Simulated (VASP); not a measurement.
# O (Fmmm) in VASP: notebook

The runs below take O through single point, with PBEsol.

All numbers are computed with VASP 6.6.1; they aren't measurements. Logs are shortened: lines on timing, memory, paths and dates and some standing lists are left out, and cuts for length are marked.

### 1 The cell of the first run

The structure is orthorhombic, space group Fmmm (No. 69). Conventional cell: a = 3.352 Å, b = 3.364 Å, c = 9.043 Å, α = 90.00°, β = 90.00°, γ = 90.00°. O (site symmetry mm2) has 1 O at 0.93 Å within 1.3 Å.

### 2 Single point, PBEsol (atoms shifted along a free coordinate)

The input, INCAR:

```
SYSTEM = O
  PREC = Accurate
  ENCUT = 600
  EDIFF = 1E-6
  ISMEAR = 0
  SIGMA = 0.15
  LREAL = .False.
  LASPH = .True.
  NELM = 120
  ALGO = Normal
  ISIF = 2
  LWAVE = .False.
  LCHARG = .False.
  GGA = PS
  NBANDS = 13
  GGA_COMPAT = .False.
```

The input, KPOINTS:

```
regular mesh
0
Gamma
  20 20 20
  0 0 0
```

The input, POSCAR:

```
O
1.0
    0.0000000000      1.6761490266      4.5212885629
    1.6818956952      0.0000000000      4.5212885629
    1.6818956952      1.6761490266      0.0000000000
O
2
Direct
    0.0512616047      0.0512616047      0.9487383953
    0.9487383953      0.9487383953      0.0512616047
```

Potentials or basis: VASP PAW PBE potentials, release 64 (O).

On the command line:

```bash
$ cat potpaw_PBE.64/O/POTCAR > POTCAR
$ mpirun -np 1 vasp_std > vasp.out
```

OUTCAR:

```text
SYSTEM = O
   PREC = Accurate
   ENCUT = 600
   EDIFF = 1E-6
   ISMEAR = 0
   LREAL = .False.
   LASPH = .True.
   NELM = 120
   ISIF = 2
   GGA = PS

 ion  position               nearest neighbor table
   1  0.051  0.051  0.949-   2 0.93
   2  0.949  0.949  0.051-   1 0.93

 -----------------------------------------------------------------------------
|                                                                             |
|           W    W    AA    RRRRR   N    N  II  N    N   GGGG   !!!           |
|           W    W   A  A   R    R  NN   N  II  NN   N  G    G  !!!           |
|           W    W  A    A  R    R  N N  N  II  N N  N  G       !!!           |
|           W WW W  AAAAAA  RRRRR   N  N N  II  N  N N  G  GGG   !            |
|           WW  WW  A    A  R   R   N   NN  II  N   NN  G    G                |
|           W    W  A    A  R    R  N    N  II  N    N   GGGG   !!!           |
|                                                                             |
|     The distance between some ions is very small. Please check the          |
|     nearest-neighbor list in the OUTCAR file.                               |
|     I HOPE YOU KNOW WHAT YOU ARE DOING!                                     |
|                                                                             |
 -----------------------------------------------------------------------------

  LATTYP: Found a face centered orthorhombic cell.
 ALAT       =     3.3522980532
 B/A-ratio  =     1.0034284950
 C/A-ratio  =     2.6974263572

  Lattice vectors:

 A1 = (   1.6818956952,   0.0000000000,  -4.5212885629)
 A2 = (   0.0000000000,   1.6761490266,  -4.5212885629)
 A3 = (   1.6818956952,   1.6761490266,   0.0000000000)

Analysis of symmetry for initial positions (statically):
=====================================================================
 Subroutine PRICEL returns:
 Original cell was already a primitive cell.

 Routine SETGRP: Setting up the symmetry group for a
 face centered orthorhombic supercell.

 Subroutine GETGRP returns: Found  8 space group operations
 (whereof  8 operations were pure point group operations)
 out of a pool of  8 trial point group operations.

The static configuration has the point symmetry D_2h.

Analysis of symmetry for dynamics (positions and initial velocities):
=====================================================================
 Subroutine PRICEL returns:
 Original cell was already a primitive cell.

 Routine SETGRP: Setting up the symmetry group for a
 face centered orthorhombic supercell.

 Subroutine GETGRP returns: Found  8 space group operations
 (whereof  8 operations were pure point group operations)
 out of a pool of  8 trial point group operations.

The dynamic configuration has the point symmetry D_2h.

 Subroutine INISYM returns: Found  8 space group operations
 (whereof  8 operations are pure point group operations),
 and found     1 'primitive' translations

----------------------------------------------------------------------------------------

                                     Primitive cell

  volume of cell :      25.4920

  direct lattice vectors                    reciprocal lattice vectors
     0.000000000  1.676149027  4.521288563    -0.297283596  0.298302831  0.110587943
     1.681895695  0.000000000  4.521288563     0.297283596 -0.298302831  0.110587943
     1.681895695  1.676149027  0.000000000     0.297283596  0.298302831 -0.110587943

  length of vectors
     4.821983599  4.823984183  2.374499671     0.435421415  0.435421415  0.435421415

  position of ions in fractional coordinates (direct lattice)
     0.051261605  0.051261605  0.948738395
     0.948738395  0.948738395  0.051261605

  ion indices of the primitive-cell ions
   primitive index   ion index
                 1           1
                 2           2

----------------------------------------------------------------------------------------

 KPOINTS: regular mesh

Automatic generation of k-mesh.
 Grid dimensions read from file:
 generate k-points for:   20   20   20

 Generating k-lattice:

  Cartesian coordinates                     Fractional coordinates (reciprocal lattice)
    -0.014864180  0.014915142  0.005529397     0.050000000  0.000000000  0.000000000
     0.014864180 -0.014915142  0.005529397     0.000000000  0.050000000 -0.000000000
     0.014864180  0.014915142 -0.005529397     0.000000000 -0.000000000  0.050000000

  Length of vectors
     0.021771071  0.021771071  0.021771071

  Shift w.r.t. Gamma in fractional coordinates (k-lattice)
     0.000000000  0.000000000  0.000000000

 Subroutine IBZKPT returns following result:
 ===========================================

 Found   1166 irreducible k-points:

 Following reciprocal coordinates:
            Coordinates               Weight
  0.000000  0.000000  0.000000      1.000000
  0.050000  0.000000  0.000000      8.000000
  0.100000  0.000000  0.000000      8.000000
  0.150000  0.000000  0.000000      8.000000
  0.200000  0.000000  0.000000      8.000000
  0.250000  0.000000  0.000000      8.000000
[... 16 lines left out ...]
 -0.400000  0.050000  0.000000      8.000000
 -0.350000  0.050000 -0.000000      8.000000
 [... further k-points ...]
   k-points           NKPTS =   1166   k-points in BZ     NKDIM =   1166   number of bands    NBANDS=     13
   number of dos      NEDOS =    301   number of ions     NIONS =      2
   total plane-waves  NPLWV =  32000
   dimension x,y,z NGX =    40 NGY =   40 NGZ =   20
   dimension x,y,z NGXF=    80 NGYF=   80 NGZF=   40
   ions per type =               2
   NGX,Y,Z   is equivalent  to a cutoff of  13.79, 13.78, 14.00 a.u.
   NGXF,Y,Z  is equivalent  to a cutoff of  27.58, 27.57, 28.01 a.u.
 SYSTEM =  O
   PREC   = accura    normal or accurate (medium, high low for compatibility)
   ISTART =      0    job   : 0-new  1-cont  2-samecut
   ICHARG =      2    charge: 1-file 2-atom 10-const
   ISPIN  =      1    spin polarized calculation?
   LNONCOLLINEAR =      F non collinear calculations
   LSORBIT =      F    spin-orbit coupling
   LASPH  =      T    aspherical Exc in radial PAW
   ENCUT  =  600.0 eV  44.10 Ry    6.64 a.u.   9.63  9.63  4.74*2*pi/ulx,y,z
   NELM   =    120;   NELMIN=  2; NELMDL= -5     # of ELM steps
   EDIFF  = 0.1E-05   stopping-criterion for ELM
   LREAL  =      F    real-space projection
   EDIFFG = 0.1E-04   stopping-criterion for IOM
   NSW    =      0    number of steps for IOM
   IBRION =     -1    ionic relax: 0-MD 1-quasi-New 2-CG
   NFREE  =      0    steps in history (QN), initial steepest desc. (CG)
   ISIF   =      2    stress and relaxation
   ISYM   =      2    0-nonsym 1-usesym 2-fastsym
   POTIM  = 0.5000    time-step for ionic-motion
   TEBEG  =    0.0;   TEEND  =   0.0 temperature during run
   PSTRESS=    0.0 pullay stress
   NELECT =      12.0000    total number of electrons
   NUPDOWN=      -1.0000    fix difference up-down
   EMIN   =  10.00;   EMAX   =-10.00  energy-range for DOS
   EFERMI =   0.00;   METHOD = LEGACY
   ISMEAR =     0;   SIGMA  =   0.15  broadening in eV -4-tet -1-fermi 0-gaus
   EFERMI_NEDOS =   21; number of points for ismear=-14 and -15
   IALGO  =     38    algorithm
   IMIX   =      4    mixing-type and parameters
     AMIX     =   0.40;   BMIX     =  1.00
     AMIX_MAG =   1.60;   BMIX_MAG =  1.00
  volume/ion in A,a.u.               =      12.75        86.01
  Fermi-wavevector in a.u.,A,eV,Ry     =   1.273505  2.406575 22.066128  1.621815
  Thomas-Fermi vector in A             =   2.406325
   LORBIT       =      0    0 simple, 1 ext, 2 COOP (PROOUT), +10 PAW based schemes
   GGA     = PS    functional components
   LHFCALC =     F    Hartree Fock is set to
   AEXX    =    0.0000 exact exchange contribution
   IVDW    =     0    specifies the selected vdW correction
   LEPSILON=     F    determine dielectric tensor
   LRPA    =     F    only Hartree local field effects (RPA)
 non-spin polarized calculation
 Gauss-broadening in eV      SIGMA  =   0.15
  energy-cutoff  :      600.00
  volume of cell :       25.49
 maximum number of plane-waves:       865
   NGX = 19   NGY = 19   NGZ =  9

 number of electron      11.9999998 magnetization

 Free energy of the ion-electron system (eV)
  ---------------------------------------------------
  ext. energy  EPLUGINS =         0.00000000
  ---------------------------------------------------
  free energy    TOTEN  =        -2.78186419 eV

  energy without entropy =       -2.77699039  energy(sigma->0) =       -2.77942729

 E-fermi :   2.2333     XC(G=0):  -8.3721

 val. band max:        2.1324159504   @ k =   0.4000  -0.1000   0.3000
 cond. band min:       2.3448244804   @ k =   0.2500   0.0000   0.2500
 fundamental gap:      0.2124085300
 Fermi energy:         2.2332672104

 k-point     1 :       0.0000    0.0000    0.0000
  band No.  band energies     occupation
      1     -36.6137      2.00000
      2     -13.4686      2.00000
      3     -10.6492      2.00000
      4     -10.6420      2.00000
      5     -10.1801      2.00000
      6       3.8315      0.00000
      7       3.8388      0.00000
      8       7.4457      0.00000
      9       9.8849      0.00000
     10      14.6221      0.00000
     11      17.7473      0.00000
     12      21.3841      0.00000
     13      26.7943      0.00000

 k-point     2 :       0.0500    0.0000    0.0000
  band No.  band energies     occupation
      1     -36.6039      2.00000
      2     -13.4450      2.00000
      3     -10.8631      2.00000
      4     -10.6378      2.00000
      5     -10.0151      2.00000
      6       3.7301      0.00000
      7       3.8437      0.00000
      8       7.4852      0.00000
      9       9.9737      0.00000
     10      14.7054      0.00000
     11      17.8067      0.00000
     12      21.3985      0.00000
     13      26.4541      0.00000

 k-point     3 :       0.1000    0.0000    0.0000
  band No.  band energies     occupation
      1     -36.5751      2.00000
      2     -13.3756      2.00000
      3     -11.2611      2.00000
      4     -10.6149      2.00000
      5      -9.7652      2.00000
      6       3.4306      0.00000
      7       3.8683      0.00000
      8       7.6054      0.00000
      9      10.2320      0.00000
     10      14.9457      0.00000
     11      17.9642      0.00000
     12      21.4140      0.00000
     13      25.5792      0.00000

 k-point     4 :       0.1500    0.0000    0.0000
  band No.  band energies     occupation
      1     -36.5300      2.00000
      2     -13.2647      2.00000
      3     -11.7175      2.00000
      4     -10.5793      2.00000
      5      -9.5314      2.00000
      6       2.9770      0.00000
      7       3.9068      0.00000
      8       7.8096      0.00000
      9      10.6377      0.00000
     10      15.3179      0.00000
     11      18.1580      0.00000
     12      21.3168      0.00000
     13      24.5439      0.00000

 k-point     5 :       0.2000    0.0000    0.0000
  band No.  band energies     occupation
      1     -36.4723      2.00000
      2     -13.1199      2.00000
      3     -12.1963      2.00000
      4     -10.5338      2.00000
      5      -9.3203      2.00000
      6       2.4247      0.07104
      7       3.9557      0.00000
      8       8.1013      0.00000
      9      11.1596      0.00000
     10      15.7848      0.00000
     11      18.2923      0.00000
     12      20.8610      0.00000
     13      23.8198      0.00000
[... 257 lines left out ...]
 k-point    22 :      -0.4500    0.0500   -0.0000
  band No.  band energies     occupation
      1     -36.1918      2.00000
      2     -13.9827      2.00000
      3     -12.3403      2.00000
      4     -10.3160      2.00000
      5      -8.6404      2.00000
      6       0.0032      2.00000
      7       4.1909      0.00000
      8      11.0029      0.00000
      9      13.2336      0.00000
     10      15.6992      0.00000
     11      16.5880      0.00000
     12      20.6087      0.00000
     13      21.5996      0.00000

 k-point    23 :      -0.4000    0.0500    0.0000
  band No.  band energies     occupation
      1     -36.2026      2.00000
      2     -13.9236      2.00000
      3     -12.3701      2.00000
      4     -10.3243      2.00000
      5      -8.6667      2.00000
      6       0.0927      2.00000
      7       4.1816      0.00000
      8      10.6321      0.00000
      9      13.7198      0.00000
     10      15.3908      0.00000
     11      16.8587      0.00000
     12      19.7542      0.00000
     13      22.5491      0.00000

 k-point    24 :      -0.3500    0.0500   -0.0000
  band No.  band energies     occupation
      1     -36.2340      2.00000
      2     -13.7490      2.00000
      3     -12.4607      2.00000
      4     -10.3480      2.00000
      5      -8.7349      2.00000
      6       0.3497      2.00000
      7       4.1554      0.00000
      8      10.0487      0.00000
      9      13.8036      0.00000
     10      15.5410      0.00000
     11      17.4051      0.00000
     12      18.9206      0.00000
     13      23.5341      0.00000

 [... further k-points ...]

------------------------ aborting loop because EDIFF is reached ----------------------------------------

  FORCE on cell =-STRESS in cart. coord.  units (eV):
  Direction    XX          YY          ZZ          XY          YZ          ZX
  --------------------------------------------------------------------------------------
  -------------------------------------------------------------------------------------
  Total       -0.5588443     -0.5482022     67.6633154     -0.0000000      0.0000000      0.0000000
  in kB      -35.1234796    -34.4546178   4252.6529875     -0.0000000      0.0000000      0.0000000
  external PRESSURE =    1394.3582967 kB  Pullay stress =       0.0000000 kB

 VOLUME and BASIS-vectors are now :
 -----------------------------------------------------------------------------
  energy-cutoff  :      600.00
  volume of cell :       25.49
      direct lattice vectors                 reciprocal lattice vectors
     0.000000000  1.676149027  4.521288563    -0.297283596  0.298302831  0.110587943
     1.681895695  0.000000000  4.521288563     0.297283596 -0.298302831  0.110587943
     1.681895695  1.676149027  0.000000000     0.297283596  0.298302831 -0.110587943

 POSITION                                       TOTAL-FORCE (eV/Angst)
 -----------------------------------------------------------------------------------
      1.68190      1.67615      0.46354         0.000000      0.000000     73.272849
      1.68190      1.67615      8.57904         0.000000      0.000000    -73.272849
 -----------------------------------------------------------------------------------
    total drift:                                0.000000      0.000000     -0.000000

  FREE ENERGIE OF THE ION-ELECTRON SYSTEM (eV)
  ---------------------------------------------------
  free  energy   TOTEN  =        -2.7818641936 eV

  energy  without entropy=       -2.7769903916  energy(sigma->0) =       -2.77942729
```

It took 14 min on 1 thread of Oxide Virtual Turin-like, shared host; peak memory 0.41 GiB.

Results:

```
Free energy            : -2.7819 eV
Pressure               : 139.4 GPa
Largest force          : 73.273 eV/Å
Band gap on the k mesh : zero (bands 6 and 7 overlap by 2.74 eV)
```

Forces on the atoms (eV/Å):
```
O     0.000   0.000  73.273
O     0.000   0.000 -73.273
```

Caveat: the cell differs from its parent crystal (atoms shifted along a free coordinate); the standard files for N, O and F lose accuracy on very short bonds; spin is off for a triplet molecule; the stress differs along the axes, from -4 to 425 GPa; this functional lacks dispersion, which holds the molecules together, so the pressure and a relaxed volume are unreliable; the PAW data sets were made with another functional, which shifts forces and pressure a little.

### 3 Single point, PBEsol

The input, INCAR:

```
PREC = Accurate
ENCUT = 600
EDIFF = 1E-6
ISMEAR = 0
SIGMA = 0.15
LREAL = False
LASPH = True
NELM = 120
ALGO = Normal
ISIF = 2
LWAVE = False
LCHARG = False
GGA = PS
NBANDS = 13
GGA_COMPAT = False
```

The input, KPOINTS:

```
regular mesh
0
Gamma
  20 20 20
```

The input, POSCAR:

```
O
1.0
    0.0000000000      1.6761490266      4.5212885629
    1.6818956952      0.0000000000      4.5212885629
    1.6818956952      1.6761490266      0.0000000000
O
2
Direct
    0.0675080576      0.0675080576      0.9324919424
    0.9324919424      0.9324919424      0.0675080576
```

Potentials or basis: VASP PAW PBE potentials, release 64 (O).

On the command line:

```bash
$ cat potpaw_PBE.64/O/POTCAR > POTCAR
$ mpirun -np 1 vasp_std > vasp.out
```

Wall time 9.3 min (1 thread of Oxide Virtual Turin-like, shared host); peak memory 0.41 GiB.

It converged, with:

```yaml
Free_energy: -10.2980 eV
Pressure: -1.1 GPa
Largest_force: 0.186 eV/Å
Band_gap_on_the_k_mesh: zero (bands 6 and 7 overlap by 2.57 eV)
```

Forces on the atoms (eV/Å):
```
O    0.000  0.000  0.186
O    0.000  0.000 -0.186
```

Stress tensor (GPa, compression positive):
```
-2.03  0.00  0.00
 0.00 -1.98  0.00
 0.00  0.00  0.85
```

Levels at points of the mesh, in eV from the Fermi level:
| k point | band 3 | band 4 | band 5 | band 6 | band 7 | band 8 | band 9 | band 10 |
| --- | --- | --- | --- | --- | --- | --- | --- | --- |
| (0.00, 0.00, 0.00) | -8.29 | -4.96 | -4.95 | 1.45 | 1.46 | 8.40 | 9.58 | 11.09 |
| (0.50, 0.00, 0.00) | -9.27 | -7.10 | -4.52 | -2.03 | 1.79 | 9.29 | 13.48 | 13.59 |
| (0.50, 0.50, 0.00) | -7.87 | -4.97 | -4.96 | 1.47 | 1.48 | 5.69 | 10.54 | 12.51 |
| (0.50, 0.00, 0.50) | -8.19 | -8.19 | -6.33 | -1.16 | -1.05 | 10.38 | 11.03 | 16.94 |
| (0.00, 0.50, 0.50) | -8.21 | -8.17 | -6.33 | -1.14 | -1.07 | 10.39 | 11.03 | 16.95 |

Caveat: the standard files for N, O and F lose accuracy on very short bonds; spin is off for a triplet molecule; this functional lacks dispersion, which holds the molecules together, so the pressure and a relaxed volume are unreliable; the PAW data sets were made with another functional, which shifts forces and pressure a little.

The gap in the log of VASP goes by the Fermi energy; the results here count the filled bands.